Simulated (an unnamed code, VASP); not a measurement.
## One calculation of Tl, two programs

```xyz
2
Lattice="2.1379 1.2343 3.9645 -2.1379 1.2343 3.9645 0.0000 -2.4686 3.9645" Properties=species:S:1:pos:R:3 pbc="T T T"
Tl    0.0000    0.0000    2.7062
Tl    0.0000    0.0000    9.1871
```

Alike in both runs: task single point; functional PBE; k mesh 6 × 6 × 6; occupations gaussian, width 0.1 eV; no spin polarisation.

|  | VASP | unnamed code |
| --- | --- | --- |
| version | VASP 6.6.1 | unnamed code |
| potentials or method | VASP PAW PBE potentials, release 64 (Tl_d) | scalar-relativistic, plane waves, PAW |
| plane-wave cutoff (eV) | 520 | 420 |
| valence electrons in the cell | 26 | 26 |

```csv
,VASP,unnamed code,unnamed code less VASP
gap on the k mesh at the Fermi level (eV),none,none,-
pressure (GPa),5.8,5.9,+0.05
"traceless stress, the component that is largest in VASP (GPa)",-2.44,-2.43,+0.011
rms of the force components (eV/Å),0.957,0.955,-0.0019
```

Atom by atom the forces differ by 0.002 eV/Å (rms over components). A gap of «none» marks a metal or a gap that the smearing closes.

Neither program's run includes spin-orbit coupling.
